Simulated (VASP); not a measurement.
# KTaO3 (Pm-3m) in VASP: a series of runs, part 2 of 2

VASP 6.6.1. Earlier steps stand in the parts before.

**3. Relaxation of the atoms, PBEsol**

This run uses another cell than the first one, of 12.69 Å³/atom.

Input file INCAR:

```
PREC = Accurate ; ENCUT = 520
EDIFF = 1E-7 ; ISMEAR = -1
SIGMA = 0.02 ; LREAL = False
LASPH = True ; NELM = 120
ALGO = Normal ; ISIF = 2
LWAVE = False ; LCHARG = False
GGA = PS ; IBRION = 2
NSW = 80 ; EDIFFG = -0.01
GGA_COMPAT = False ; NELMIN = 4
```

Input file KPOINTS:

```
regular mesh
0
Gamma
  6 6 6
```

Input file POSCAR:

```
KTaO3
1.0
    3.9883000000      0.0000000000      0.0000000000
    0.0000000000      3.9883000000      0.0000000000
    0.0000000000      0.0000000000      3.9883000000
K Ta O
1 1 3
Direct
    0.5000000000      0.5000000000      0.5000000000
    0.0000000000      0.0000000000      0.0000000000
    0.5000000000      0.0000000000      0.0000000000
    0.0000000000      0.5000000000      0.0000000000
    0.0000000000      0.0000000000      0.5000000000
```

Potentials or basis: VASP PAW PBE potentials, release 64 (K_sv, Ta_pv, O).

Command:

```bash
$ cat potpaw_PBE.64/K_sv/POTCAR potpaw_PBE.64/Ta_pv/POTCAR potpaw_PBE.64/O/POTCAR > POTCAR
$ mpirun -np 1 vasp_std > vasp.out
```

OUTCAR:

```text
PREC = Accurate
   ENCUT = 520
   EDIFF = 1E-7
   ISMEAR = -1
   LREAL = False
   LASPH = True
   NELM = 120
   ISIF = 2
   GGA = PS
   IBRION = 2
   NSW = 80
   EDIFFG = -0.01
   NELMIN = 4

 ion  position               nearest neighbor table
   1  0.500  0.500  0.500-   3 2.82   4 2.82   5 2.82   3 2.82   4 2.82   3 2.82   5 2.82   3 2.82
                             4 2.82   5 2.82   4 2.82   5 2.82   2 3.45   2 3.45   2 3.45   2 3.45
   2  0.000  0.000  0.000-   3 1.99   4 1.99   5 1.99   5 1.99   4 1.99   3 1.99   1 3.45   1 3.45
                             1 3.45   1 3.45   1 3.45   1 3.45   1 3.45   1 3.45
   3  0.500  0.000  0.000-   2 1.99   2 1.99   1 2.82   1 2.82   1 2.82   1 2.82
   4  0.000  0.500  0.000-   2 1.99   2 1.99   1 2.82   1 2.82   1 2.82   1 2.82
   5  0.000  0.000  0.500-   2 1.99   2 1.99   1 2.82   1 2.82   1 2.82   1 2.82

  LATTYP: Found a simple cubic cell.
 ALAT       =     3.9883000000

  Lattice vectors:

 A1 = (   3.9883000000,   0.0000000000,   0.0000000000)
 A2 = (   0.0000000000,   3.9883000000,   0.0000000000)
 A3 = (   0.0000000000,   0.0000000000,   3.9883000000)

Analysis of symmetry for initial positions (statically):
=====================================================================
 Subroutine PRICEL returns:
 Original cell was already a primitive cell.

 Routine SETGRP: Setting up the symmetry group for a
 simple cubic supercell.

 Subroutine GETGRP returns: Found 48 space group operations
 (whereof 48 operations were pure point group operations)
 out of a pool of 48 trial point group operations.

The static configuration has the point symmetry O_h .

Analysis of symmetry for dynamics (positions and initial velocities):
=====================================================================
 Subroutine PRICEL returns:
 Original cell was already a primitive cell.

 Routine SETGRP: Setting up the symmetry group for a
 simple cubic supercell.
[... 126 lines left out ...]
     AMIX_MAG =   1.60;   BMIX_MAG =  1.00
  volume/ion in A,a.u.               =      12.69        85.62
  Fermi-wavevector in a.u.,A,eV,Ry     =   1.380008  2.607837 25.911228  1.904422
  Thomas-Fermi vector in A             =   2.504925
   LORBIT       =      0    0 simple, 1 ext, 2 COOP (PROOUT), +10 PAW based schemes
   GGA     = PS    functional components
   LHFCALC =     F    Hartree Fock is set to
   AEXX    =    0.0000 exact exchange contribution
   IVDW    =     0    specifies the selected vdW correction
   LEPSILON=     F    determine dielectric tensor
   LRPA    =     F    only Hartree local field effects (RPA)
 conjugate gradient relaxation of ions
 non-spin polarized calculation
  energy-cutoff  :      520.00
  volume of cell :       63.44
 maximum number of plane-waves:      1743
 NGX is ok and might be reduce to    30

 number of electron      37.9999976 magnetization

 Free energy of the ion-electron system (eV)
  ---------------------------------------------------
  ext. energy  EPLUGINS =         0.00000000
  ---------------------------------------------------
  free energy    TOTEN  =       -42.92014771 eV

  energy without entropy =      -42.92014771  energy(sigma->0) =      -42.92014771

 E-fermi :   2.1943     XC(G=0): -11.1394

 val. band max:        1.6631891788   @ k =   0.5000   0.5000   0.5000
 cond. band min:       3.7471984889   @ k =   0.0000   0.0000   0.0000
 fundamental gap:      2.0840093102
 Fermi energy:         2.1942530908

 k-point     1 :       0.0000    0.0000    0.0000
  band No.  band energies     occupation
      1     -32.4019      2.00000
      2     -32.4019      2.00000
      3     -32.4019      2.00000
      4     -25.4553      2.00000
      5     -15.8220      2.00000
      6     -15.0950      2.00000
[... 509 lines left out ...]
     22       8.1134      0.00000
     23      10.4612      0.00000

------------------------ aborting loop because EDIFF is reached ----------------------------------------

  FORCE on cell =-STRESS in cart. coord.  units (eV):
  Direction    XX          YY          ZZ          XY          YZ          ZX
  --------------------------------------------------------------------------------------
  -------------------------------------------------------------------------------------
  Total        0.1130227      0.1130227      0.1130227      0.0000000     -0.0000000      0.0000000
  in kB        2.8543866      2.8543866      2.8543866      0.0000000     -0.0000000      0.0000000
  external PRESSURE =       2.8543866 kB  Pullay stress =       0.0000000 kB

 VOLUME and BASIS-vectors are now :
 -----------------------------------------------------------------------------
  energy-cutoff  :      520.00
  volume of cell :       63.44
      direct lattice vectors                 reciprocal lattice vectors
     3.988300000  0.000000000  0.000000000     0.250733395  0.000000000  0.000000000
     0.000000000  3.988300000  0.000000000     0.000000000  0.250733395  0.000000000
     0.000000000  0.000000000  3.988300000     0.000000000  0.000000000  0.250733395

 POSITION                                       TOTAL-FORCE (eV/Angst)
 -----------------------------------------------------------------------------------
      1.99415      1.99415      1.99415         0.000000      0.000000      0.000000
      0.00000      0.00000      0.00000         0.000000      0.000000      0.000000
      1.99415      0.00000      0.00000         0.000000      0.000000      0.000000
      0.00000      1.99415      0.00000         0.000000      0.000000      0.000000
      0.00000      0.00000      1.99415         0.000000      0.000000      0.000000
 -----------------------------------------------------------------------------------
    total drift:                                0.000000     -0.000000      0.000000

  FREE ENERGIE OF THE ION-ELECTRON SYSTEM (eV)
  ---------------------------------------------------
  free  energy   TOTEN  =       -42.9201477125 eV

  energy  without entropy=      -42.9201477125  energy(sigma->0) =      -42.92014771

 reached required accuracy - stopping structural energy minimisation
```

CONTCAR:

```text
KTaO3
   1.00000000000000
     3.9883000000000002    0.0000000000000000    0.0000000000000000
     0.0000000000000000    3.9883000000000002    0.0000000000000000
     0.0000000000000000    0.0000000000000000    3.9883000000000002
  K               Ta              O
     1     1     3
Direct
     0.5000000000000000    0.5000000000000000    0.5000000000000000
     0.0000000000000000    0.0000000000000000    0.0000000000000000
     0.5000000000000000    0.0000000000000000    0.0000000000000000
     0.0000000000000000    0.5000000000000000    0.0000000000000000
     0.0000000000000000    0.0000000000000000    0.5000000000000000

  0.00000000E+00  0.00000000E+00  0.00000000E+00
  0.00000000E+00  0.00000000E+00  0.00000000E+00
  0.00000000E+00  0.00000000E+00  0.00000000E+00
  0.00000000E+00  0.00000000E+00  0.00000000E+00
  0.00000000E+00  0.00000000E+00  0.00000000E+00
```

It took 35 s on 1 thread of Oxide Virtual Turin-like, shared host; peak memory 0.15 GiB.

What came out:

```
Free energy             : -42.9201 eV
Pressure after relaxing : 0.3 GPa
Band gap on the k mesh  : 2.08 eV (least direct gap 2.71 eV)
```

Final structure:
```
K Ta O
1.0
     3.98830    0.00000    0.00000
     0.00000    3.98830    0.00000
     0.00000    0.00000    3.98830
K Ta O
1 1 3
Direct
  0.50000 0.50000 0.50000
  0.00000 0.00000 0.00000
  0.50000 0.00000 0.00000
  0.00000 0.50000 0.00000
  0.00000 0.00000 0.50000
```

Caveat: the relaxation stopped at its first step, so nothing moved; the PAW data sets were made with another functional, which shifts forces and pressure a little; spin-orbit coupling is left out, which moves the levels of the heavy elements. A k mesh can miss the band edges.

**4. Relaxation of the atoms, PBEsol**

This run uses another cell than the first one, of 12.94 Å³/atom.

INCAR: that of step 3 with these lines changed.

```diff
@@ -7,3 +7,3 @@
 GGA = PS ; IBRION = 2
-NSW = 80 ; EDIFFG = -0.01
+NSW = 80 ; EDIFFG = -0.015
 GGA_COMPAT = False ; NELMIN = 4
```

KPOINTS is that of step 3.

POSCAR: that of step 3 with these lines changed.

```diff
@@ -2,5 +2,5 @@
 1.0
-    3.9883000000      0.0000000000      0.0000000000
-    0.0000000000      3.9883000000      0.0000000000
-    0.0000000000      0.0000000000      3.9883000000
+    4.0147133525      0.0000000000      0.0000000000
+    0.0000000000      4.0147133525      0.0000000000
+    0.0000000000      0.0000000000      4.0147133525
 K Ta O
```

Command:

```bash
$ cat potpaw_PBE.64/K_sv/POTCAR potpaw_PBE.64/Ta_pv/POTCAR potpaw_PBE.64/O/POTCAR > POTCAR
$ mpirun -np 1 vasp_std > vasp.out
```

It took 27 s on 1 thread of Oxide Virtual Turin-like, shared host; peak memory 0.15 GiB.

It converged, with:

| Quantity | Value |
| --- | --- |
| Free energy | -42.9082 eV |
| Pressure after relaxing | -3.6 GPa |
| Band gap on the k mesh | 2.04 eV (least direct gap 2.67 eV) |

Final structure:
```yaml
crystal:
  lattice:
    - [4.01471, 0.00000, 0.00000]
    - [0.00000, 4.01471, 0.00000]
    - [0.00000, 0.00000, 4.01471]
  atoms:
    - { symbol: K, position: [0.50000, 0.50000, 0.50000] }
    - { symbol: Ta, position: [0.00000, 0.00000, 0.00000] }
    - { symbol: O, position: [0.50000, 0.00000, 0.00000] }
    - { symbol: O, position: [0.00000, 0.50000, 0.00000] }
    - { symbol: O, position: [0.00000, 0.00000, 0.50000] }
```

Levels at points of the mesh, in eV from the valence-band top:
```
           k point  band 15  band 16  band 17  band 18  band 19  band 20  band 21  band 22  band 23
(0.00, 0.00, 0.00)    -1.04    -1.04    -0.63    -0.63    -0.63     2.04     2.04     2.04     6.29
(0.50, 0.00, 0.00)    -2.34    -2.14    -1.50    -0.85    -0.85     2.20     4.85     4.85     6.56
(0.50, 0.50, 0.00)    -2.81    -1.70    -1.43    -1.43    -0.04     4.89     4.89     6.14     7.38
(0.50, 0.50, 0.50)    -3.88    -3.88     0.00     0.00     0.00     6.27     6.27     6.27     8.74
```

Caveat: the relaxation stopped at its first step, so nothing moved; the PAW data sets were made with another functional, which shifts forces and pressure a little; spin-orbit coupling is left out, which moves the levels of the heavy elements. A k mesh can miss the band edges.

**5. The runs side by side**

```csv
cell,gap on the mesh (eV),pressure (GPa)
"atoms relaxed from a = 3.962 Å, 5 atoms",2.12,4.6
"atoms relaxed from a = 3.988 Å, 5 atoms",2.08,0.3
"atoms relaxed from a = 4.015 Å, 5 atoms",2.04,-3.6
```

Alike in all rows: task relaxation of the atoms; level PBEsol; potentials or basis VASP PAW PBE potentials, release 64 (K_sv, Ta_pv, O); no spin polarisation; k mesh 6 × 6 × 6; cutoff (eV) 520; smearing fermi-dirac 0.02 eV.

Caveats: the relaxation stopped at its first step, so nothing moved; the PAW data sets were made with another functional, which shifts forces and pressure a little; spin-orbit coupling is left out, which moves the levels of the heavy elements.

Absolute energies hang on the potentials; compare differences alone.
